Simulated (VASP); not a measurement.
Write the native input for VASP 6.6.1 that does the following.

```
Task                   : single point
Functional             : LDA
Potentials or basis    : VASP PAW LDA potentials, release 64 (In_d, Ag)
Cutoff                 : 500 eV
k mesh                 : 14 × 14 × 14
Occupations            : gaussian, width 0.15 eV
Spin                   : no spin polarisation
Dipole correction      : no
Further INCAR settings : ALGO = Normal; EDIFF = 1e-06; NBANDS = 19
```

The structure of InAg lies in POSCAR:

```
InAg
1.0
    3.4647886600      0.0000000000      0.0000000000
    0.0000000000      3.4647886600      0.0000000000
    0.0000000000      0.0000000000      3.4647886600
In Ag
1 1
Direct
    0.5000000000      0.4711382108      0.4711382108
    0.0000000000      0.0000000000      0.0000000000
```

This cell differs from its parent crystal: atom 1 (In) moved by (-0.100, -0.100) A along y and z.

These files were run (other wordings do the same):

INCAR

```
PREC = Accurate
ENCUT = 500
EDIFF = 1E-6
ISMEAR = 0
SIGMA = 0.15
LREAL = False
LASPH = True
NELM = 120
ALGO = Normal
ISIF = 2
LWAVE = False
LCHARG = False
GGA = CA
NBANDS = 19
GGA_COMPAT = False
```

KPOINTS

```
regular mesh
0
Gamma
  14 14 14
```

Potentials or basis: VASP PAW LDA potentials, release 64 (In_d, Ag).

The run is started by

```console
$ cat potpaw_LDA.64/In_d/POTCAR potpaw_LDA.64/Ag/POTCAR > POTCAR
$ mpirun -np 1 vasp_std > vasp.out
```

It gave:

* Pressure: -4.7 GPa
* Largest force: 0.225 eV/Å
* Band gap on the k mesh: zero (band 12 reaches 11.40 eV, above the bottom of band 13 at 7.08 eV)

Caveat: the cell differs from its parent crystal (atom 1 (In) moved by (-0.100, -0.100) A along y and z); spin-orbit coupling is left out, which moves the levels of the heavy elements.

Run time: 3.9 min on 1 thread of Intel Xeon 6975P-C, with other jobs on the host, peak memory 0.43 GiB.
